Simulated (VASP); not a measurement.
Set up this calculation in VASP 6.6.1, as the native input.

```yaml
Task: single point
Functional: PBE
Potentials_or_basis: VASP PAW PBE potentials, release 64 (Os, F)
Cutoff: 520 eV
k_mesh: 10 × 10 × 10
Occupations: gaussian, width 0.05 eV
Spin: collinear spin
Starting_moments: "[0.5, 0.0, 0.0, 0.0] μB"
Dipole_correction: no
Further_INCAR_settings: ALGO = Normal; EDIFF = 1e-06; NBANDS = 26
```

The structure of OsF3 lies in POSCAR:

```
OsF3
1.0
    4.0301740801      0.0000000000      0.0000000000
    0.0000000000      4.0301740801      0.0000000000
    0.0000000000      0.0000000000      4.0301740801
Os F
1 3
Direct
    0.0000000000      0.0000000000      0.0000000000
    0.5000000000      0.0000000000      0.0000000000
    0.0000000000      0.0000000000      0.5000000000
    0.0000000000      0.5000000000      0.0000000000
```

One way to write it, as run:

INCAR

```
PREC = Accurate
ENCUT = 520
EDIFF = 1E-6
ISMEAR = 0
SIGMA = 0.05
LREAL = False
LASPH = True
NELM = 150
ALGO = Normal
ISIF = 2
LWAVE = False
LCHARG = False
ISPIN = 2
MAGMOM = 0.5 0 0 0
LORBIT = 11
LMAXMIX = 4
GGA = PE
NBANDS = 26
```

KPOINTS

```
regular mesh
0
Gamma
  10 10 10
```

Potentials or basis: VASP PAW PBE potentials, release 64 (Os, F).

Launch:

```console
$ cat potpaw_PBE.64/Os/POTCAR potpaw_PBE.64/F/POTCAR > POTCAR
$ mpirun -np 1 vasp_std > vasp.out
```

Results of the run:

```yaml
Pressure: 0.9 GPa
Net_moment: 0.26 μB per cell
Site_moments: Os +0.21; F +0.01 μB
Valence_electrons_inside_the_program's_atomic_spheres: Os 6.82; F 6.09
```

Caveat: a moment this small can come from the mesh or the smearing.

It took 2.4 min on 1 thread of Intel Xeon 8481C (shared host), peak memory 0.28 GiB.
